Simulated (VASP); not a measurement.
# BeS (F-43m) in VASP: further runs, part 2 of 2

VASP 6.6.1.

### Step 4. Elastic constants, LDA

This run uses another cell than the first one, of 12.98 Å³/atom.

Contents of INCAR:

```
SYSTEM = BeS
PREC = Accurate ; ENCUT = 600
EDIFF = 1E-8 ; ISMEAR = 0
SIGMA = 0.01 ; LREAL = .FALSE.
LASPH = .TRUE. ; NELM = 60
ALGO = Normal ; ISIF = 3
LWAVE = .FALSE. ; LCHARG = .FALSE.
IBRION = 6 ; NFREE = 2
POTIM = 0.015 ; NSW = 1
```

Contents of KPOINTS:

```
Automatic mesh
0
G
  10 10 10
  0 0 0
```

Contents of POSCAR:

```
BeS
1.0
    0.0000000000      2.3498735774      2.3498735774
    2.3498735774      0.0000000000      2.3498735774
    2.3498735774      2.3498735774      0.0000000000
Be S
1 1
Direct
    0.0000000000      0.0000000000      0.0000000000
    0.7500000000      0.7500000000      0.7500000000
```

Potentials or basis: VASP PAW LDA potentials, release 64 (Be, S).

Started as:

```
$ cat potpaw_LDA.64/Be/POTCAR potpaw_LDA.64/S/POTCAR > POTCAR
$ mpirun -np 1 vasp_std > vasp.out
```

OUTCAR:

```text
SYSTEM = BeS
   PREC = Accurate
   ENCUT = 600
   EDIFF = 1E-8
   ISMEAR = 0
   LREAL = .FALSE.
   LASPH = .TRUE.
   NELM = 60
   ISIF = 3
   IBRION = 6
   NFREE = 2
   POTIM = 0.015
   NSW = 1

 ion  position               nearest neighbor table
   1  0.000  0.000  0.000-   2 2.04   2 2.04   2 2.04   2 2.04
   2  0.750  0.750  0.750-   1 2.04   1 2.04   1 2.04   1 2.04

  LATTYP: Found a face centered cubic cell.
 ALAT       =     4.6997471548

  Lattice vectors:

 A1 = (   0.0000000000,   2.3498735774,   2.3498735774)
 A2 = (   2.3498735774,   0.0000000000,   2.3498735774)
 A3 = (   2.3498735774,   2.3498735774,   0.0000000000)

Analysis of symmetry for initial positions (statically):
=====================================================================
 Subroutine PRICEL returns:
 Original cell was already a primitive cell.

 Routine SETGRP: Setting up the symmetry group for a
 face centered cubic supercell.

 Subroutine GETGRP returns: Found 24 space group operations
 (whereof 24 operations were pure point group operations)
 out of a pool of 48 trial point group operations.

The static configuration has the point symmetry T_d .

Analysis of symmetry for dynamics (positions and initial velocities):
[... 630 lines left out ...]
  -------------------------------------------------------------------------------------
  Total        1.1434154      1.1460874      1.1460874      0.0000000     -0.1085317      0.0000000
  in kB       70.5912936     70.7562509     70.7562509      0.0000000     -6.7004441      0.0000000
  external PRESSURE =      70.7012651 kB  Pullay stress =       0.0000000 kB
[... 17 lines left out ...]
  FREE ENERGIE OF THE ION-ELECTRON SYSTEM (eV)
  ---------------------------------------------------
  free  energy   TOTEN  =       -11.1069445136 eV

  energy  without entropy=      -11.1069445136  energy(sigma->0) =      -11.10694451

 INTERNAL STRAIN TENSORS FROM STRAINED CELLS
 ============================================

 INTERNAL STRAIN TENSOR FOR ION    1 for displacements in x,y,z  (eV/Angst):
          X           Y           Z          XY          YZ          ZX
  --------------------------------------------------------------------------------
  x    -0.00000     0.00000     0.00000     0.00000    -7.23087     0.00000
  y    -0.00000    -0.00000     0.00000     0.00000     0.00000    -7.23069
  z    -0.00000     0.00000     0.00000    -7.22981     0.00000     0.00000

 INTERNAL STRAIN TENSORS FROM DISPLACED ATOMS
 ============================================

 INTERNAL STRAIN TENSOR FOR ION    1 for displacements in x,y,z  (eV/Angst):
          X           Y           Z          XY          YZ          ZX
  --------------------------------------------------------------------------------
  x     0.00000     0.00000     0.00000     0.00000    -7.22640     0.00000
  y     0.00000     0.00000     0.00000     0.00000     0.00000    -7.22640
  z     0.00000     0.00000     0.00000    -7.22640     0.00000     0.00000

 INTERNAL STRAIN TENSOR FOR ION    2 for displacements in x,y,z  (eV/Angst):
          X           Y           Z          XY          YZ          ZX
  --------------------------------------------------------------------------------
  x     0.00000     0.00000     0.00000     0.00000     7.23235     0.00000
  y    -0.00000     0.00000    -0.00000     0.00000     0.00000     7.23235
  z     0.00000     0.00000     0.00000     7.23235     0.00000     0.00000

 Eigenvectors and eigenvalues of the dynamical matrix
 ----------------------------------------------------

   1 f  =   19.265271 THz   121.047267 2PiTHz  642.620263 cm-1    79.674722 meV
             X         Y         Z           dx          dy          dz
      0.000000  0.000000  0.000000    -0.883508    0.000000    0.000000
      3.524810  3.524810  3.524810     0.468416    0.000000    0.000000
[... 21 lines left out ...]
   6 f/i=    0.000168 THz     0.001054 2PiTHz    0.005596 cm-1     0.000694 meV
             X         Y         Z           dx          dy          dz
      0.000000  0.000000  0.000000     0.000000    0.371690    0.285061
      3.524810  3.524810  3.524810     0.000000    0.701068    0.537671

--------------------------------------------------------------------------------------------------------

 ELASTIC MODULI CONTR FROM IONIC RELAXATION (kBar)
 Direction    XX          YY          ZZ          XY          YZ          ZX
 --------------------------------------------------------------------------------
 XX          -0.0000     -0.0000     -0.0000     -0.0000      0.0000      0.0000
 YY          -0.0000     -0.0000     -0.0000     -0.0000     -0.0000     -0.0000
 ZZ          -0.0000     -0.0000     -0.0000     -0.0000     -0.0000      0.0000
 XY          -0.0000     -0.0000     -0.0000   -301.9957      0.0000      0.0000
 YZ           0.0000     -0.0000     -0.0000      0.0000   -301.9957      0.0000
 ZX           0.0000     -0.0000      0.0000      0.0000      0.0000   -301.9957
 --------------------------------------------------------------------------------

 TOTAL ELASTIC MODULI (kBar)
 Direction    XX          YY          ZZ          XY          YZ          ZX
 --------------------------------------------------------------------------------
 XX        1894.1002    864.3005    864.3005      0.0000      0.0000      0.0000
 YY         864.3005   1894.1002    864.3005     -0.0000      0.0000     -0.0000
 ZZ         864.3005    864.3005   1894.1002     -0.0000     -0.0000     -0.0000
 XY           0.0000     -0.0000     -0.0000    950.5113      0.0000      0.0000
 YZ           0.0000      0.0000     -0.0000      0.0000    950.5113     -0.0000
 ZX           0.0000     -0.0000     -0.0000      0.0000     -0.0000    950.5113
 --------------------------------------------------------------------------------
```

OSZICAR:

```text
N       E                     dE             d eps       ncg     rms          rms(c)
DAV:   1     0.218854215387E+02    0.21885E+02   -0.44290E+03   760   0.989E+02
[... 181 lines left out ...]
DAV:   2    -0.111071565541E+02   -0.16742E-02   -0.20303E-02  3904   0.133E+00    0.114E-01
DAV:   3    -0.111069656457E+02    0.19091E-03   -0.43245E-04  3632   0.148E-01    0.551E-02
DAV:   4    -0.111069475608E+02    0.18085E-04   -0.13913E-04  3808   0.837E-02    0.160E-02
DAV:   5    -0.111069447183E+02    0.28425E-05   -0.27194E-05  3256   0.396E-02    0.114E-02
DAV:   6    -0.111069445045E+02    0.21385E-06   -0.19745E-06  3120   0.125E-02    0.532E-03
DAV:   7    -0.111069445182E+02   -0.13753E-07   -0.13612E-07  3568   0.345E-03    0.183E-03
DAV:   8    -0.111069445136E+02    0.46375E-08   -0.89302E-09  1936   0.693E-04
  17 F= -.11106945E+02 E0= -.11106945E+02  d E =-.723308E-46
```

stdout:

```text
POSCAR found type information on POSCAR BeS
 POSCAR found :  2 types and       2 ions
 scaLAPACK will be used
 LDA part: xc-table for (Slater(with rela. corr.)+CA(PZ))
 , standard interpolation
 POSCAR, INCAR and KPOINTS ok, starting setup
 FFT: planning ... GRIDC
 FFT: planning ... GRID_SOFT
 FFT: planning ... GRID
 WAVECAR not read
 entering main loop
 Found     2 degrees of freedom:
 Adding 6 more for cell shape distortion
 Finite differences POTIM= 0.01500 DOF=   8
 bond charge predicted
 Finite differences progress:
 bond charge predicted
 Finite differences progress:
 bond charge predicted
 Finite differences progress:
 bond charge predicted
 Finite differences progress:
 bond charge predicted
 Finite differences progress:
 bond charge predicted
 Finite differences progress:
 bond charge predicted
 Finite differences progress:
 bond charge predicted
 Finite differences progress:
 bond charge predicted
 Finite differences progress:
 bond charge predicted
 Finite differences progress:
 bond charge predicted
 Finite differences progress:
 bond charge predicted
 Finite differences progress:
 bond charge predicted
 Finite differences progress:
 bond charge predicted
 Finite differences progress:
 bond charge predicted
 Finite differences progress:
 bond charge predicted
 Finite differences progress:
```

It took 5.5 min on 1 thread of Intel Xeon Platinum 8488C (Sapphire Rapids), shared host; peak memory 0.27 GiB.

Results:

```yaml
Elastic_constants_C11_C12_C44: 196, 93, 95 GPa
Voigt_bulk_modulus: 128 GPa
Highest_phonon_frequency_at_Γ_LO-TO_splitting_left_out: 643 cm⁻¹
```

Phonon frequencies in cm⁻¹ (negative: imaginary):
```
              q point        frequencies
(0.000, 0.000, 0.000)  0 0 0 643 643 643
```

Elastic tensor in Voigt notation (GPa, in the Cartesian axes of the cell as first typed):
```
196  93  93   0   0   0
 93 196  93   0   0   0
 93  93 196   0   0   0
  0   0   0  95   0   0
  0   0   0   0  95   0
  0   0   0   0   0  95
```

Clamped-ion elastic tensor (GPa):
```
196  93  93   0   0   0
 93 196  93   0   0   0
 93  93 196   0   0   0
  0   0   0 125   0   0
  0   0   0   0 125   0
  0   0   0   0   0 125
```

Pressure term: the cell is under a pressure of 7.1 GPa, the mean of the first three numbers on the first "in kB" line of OUTCAR. That line isn't among those quoted here. By convention, VASP's IBRION = 6 tables give the curvature of the energy in logarithmic strain, while the moduli and stability follow from the slopes of stress against strain. In a stressed cell the two differ by the pressure in the nine constants of the upper-left block (C11, C12, …, C33). So 7.1 GPa was added to those nine, and the others, such as C44, are unchanged. That makes C11 196 GPa in place of 189, and the Voigt bulk modulus 128 GPa in place of 121. The table in the OUTCAR excerpt is as VASP printed it.

Caveat: the cell is under stress, which shifts elastic constants.

### Step 5. Elastic constants, LDA

This run uses another cell than the first one, of 13.30 Å³/atom.

Contents of INCAR:

```
PREC = Accurate
ENCUT = 600
EDIFF = 1E-8
ISMEAR = 0
SIGMA = 0.01
LREAL = False
LASPH = True
NELM = 80
ALGO = Normal
ISIF = 3
LWAVE = False
LCHARG = True
GGA = CA
NBANDS = 11
IBRION = 6
NFREE = 2
POTIM = 0.015
NSW = 1
```

Contents of KPOINTS:

```
regular mesh
0
Gamma
  10 10 10
```

Contents of POSCAR:

```
BeS
1.0
    0.0000000000      2.3691327154      2.3691327154
    2.3691327154      0.0000000000      2.3691327154
    2.3691327154      2.3691327154      0.0000000000
Be S
1 1
Direct
    0.0000000000      0.0000000000      0.0000000000
    0.7500000000      0.7500000000      0.7500000000
```

Started as:

```
$ cat potpaw_LDA.64/Be/POTCAR potpaw_LDA.64/S/POTCAR > POTCAR
$ mpirun -np 1 vasp_std > vasp.out
```

Wall time 7.2 min (1 thread of Intel Xeon Platinum 8488C (Sapphire Rapids), shared host); peak memory 0.28 GiB.

The run converged. Its results:

```yaml
Elastic_constants_C11_C12_C44: 185, 83, 92 GPa
Voigt_bulk_modulus: 117 GPa
Highest_phonon_frequency_at_Γ_LO-TO_splitting_left_out: 621 cm⁻¹
```

Phonon frequencies in cm⁻¹ (negative: imaginary):
```csv
q point,frequencies
"(0.000, 0.000, 0.000)",0 0 0 621 621 621
```

Elastic tensor in Voigt notation (GPa, in the Cartesian axes of the cell as first typed):
```
185  83  83   0   0   0
 83 185  83   0   0   0
 83  83 185   0   0   0
  0   0   0  92   0   0
  0   0   0   0  92   0
  0   0   0   0   0  92
```

Clamped-ion elastic tensor (GPa):
```
185  83  83   0   0   0
 83 185  83   0   0   0
 83  83 185   0   0   0
  0   0   0 116   0   0
  0   0   0   0 116   0
  0   0   0   0   0 116
```

Pressure term: here the cell is under a pressure of 4.1 GPa, so 4.1 GPa was added to the nine constants of the upper-left block (C11, C12, …, C33). That makes C11 185 GPa in place of 181, and the Voigt bulk modulus 117 GPa in place of 113.

Caveat: the cell is under stress, which shifts elastic constants.

### Step 6. Elastic constants, LDA

This run uses another cell than the first one, of 13.53 Å³/atom.

Contents of INCAR:

```
SYSTEM = BeS
PREC = Accurate
ENCUT = 600
EDIFF = 1E-8
ISMEAR = 0
SIGMA = 0.01
LREAL = .FALSE.
LASPH = .TRUE.
NELM = 60
ALGO = Normal
ISIF = 3
LWAVE = .FALSE.
LCHARG = .FALSE.
GGA = CA
IBRION = 6
NFREE = 2
POTIM = 0.015
NSW = 1
```

Contents of KPOINTS:

```
regular mesh
0
G
  10 10 10
  0 0 0
```

Contents of POSCAR:

```
BeS
1.0
    0.0000000000      2.3829385577      2.3829385577
    2.3829385577      0.0000000000      2.3829385577
    2.3829385577      2.3829385577      0.0000000000
Be S
1 1
Direct
    0.0000000000      0.0000000000      0.0000000000
    0.7500000000      0.7500000000      0.7500000000
```

Potentials or basis: VASP PAW LDA potentials, release 64 (Be, S).

Started as:

```
$ cat potpaw_LDA.64/Be/POTCAR potpaw_LDA.64/S/POTCAR > POTCAR
$ mpirun -np 1 vasp_std > vasp.out
```

Wall time 5.8 min (1 thread of Intel Xeon Platinum 8488C (Sapphire Rapids), shared host); peak memory 0.28 GiB.

The run converged. Its results:

- Elastic constants C11, C12, C44: 177, 76, 90 GPa
- Voigt bulk modulus: 110 GPa
- Highest phonon frequency at Γ, LO-TO splitting left out: 606 cm⁻¹

Phonon frequencies in cm⁻¹ (negative: imaginary):
| q point | frequencies |
| --- | --- |
| (0.000, 0.000, 0.000) | 0 0 0 606 606 606 |

Elastic tensor in Voigt notation (GPa, in the Cartesian axes of the cell as first typed):
```
177  76  76   0   0   0
 76 177  76   0   0   0
 76  76 177   0   0   0
  0   0   0  90   0   0
  0   0   0   0  90   0
  0   0   0   0   0  90
```

Clamped-ion elastic tensor (GPa):
```
177  76  76   0   0   0
 76 177  76   0   0   0
 76  76 177   0   0   0
  0   0   0 110   0   0
  0   0   0   0 110   0
  0   0   0   0   0 110
```

Pressure term: here the cell is under a pressure of 2.1 GPa, so 2.1 GPa was added to the nine constants of the upper-left block (C11, C12, …, C33). That makes C11 177 GPa in place of 175, and the Voigt bulk modulus 110 GPa in place of 108.

Caveat: the cell is under stress, which shifts elastic constants.
